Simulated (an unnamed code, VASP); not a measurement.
# GaSb2 in VASP and in the unnamed code

```
Ga Sb
1.0
     4.10306    0.00000    0.00000
     0.00000    4.10306    0.00000
     0.00000    0.00000    8.61080
Ga Sb
2 4
Cartesian
  2.0515 0.0000 2.4110
  0.0000 2.0515 6.1998
  0.0000 0.0000 0.0000
  2.0515 2.0515 0.0000
  2.0515 0.0000 5.5109
  0.0000 2.0515 3.0999
```

Alike in both runs: task relaxation of cell and atoms; functional PBE; k mesh 4 × 4 × 2; occupations gaussian, width 0.1 eV; no spin polarisation.

```csv
,VASP,unnamed code
version,VASP 6.6.1,unnamed code
potentials or method,"VASP PAW PBE potentials, release 64 (Ga_d, Sb)","scalar-relativistic, plane waves, PAW"
plane-wave cutoff (eV),600,420
valence electrons in the cell,46,86
```

```csv
,VASP,unnamed code,unnamed code less VASP
"gap on the k mesh at the Fermi level, each at its own relaxed structure (eV)",none,none,-
relaxed volume (Å³/atom),26.70,26.56,-0.139
relaxed length of the cell vector where the two differ most in proportion (Å),4.292,4.280,-0.0123
```

A gap of «none» marks a metal or a gap that the smearing closes. VASP's potentials hold 46 valence electrons a cell and the unnamed code's 86, so a difference there can come from the potentials and not from the codes.

The k mesh is coarse, so the values compare programs but aren't converged. Spin-orbit coupling is off throughout.

How long it took:

|  | VASP | unnamed code |
| --- | --- | --- |
| wall time | not given | 33 s |
| run on | 1 core | 1 thread |
| processor | Intel Xeon 8259CL | Intel Xeon 6975P-C (Granite Rapids) |
| launch command | `mpirun -np 1 vasp_std > vasp.out` | `dft run input.yaml --threads 1 --pin off --max-ram 2560MiB --backend cpu --events-out ev --progress --plain --runs-dir out` |

Each run was timed once on a host shared with other jobs, which can slow it. The unnamed code's time covers its whole relaxation, of 8 steps. The unnamed code was a development build. These times show the scale of the cost.
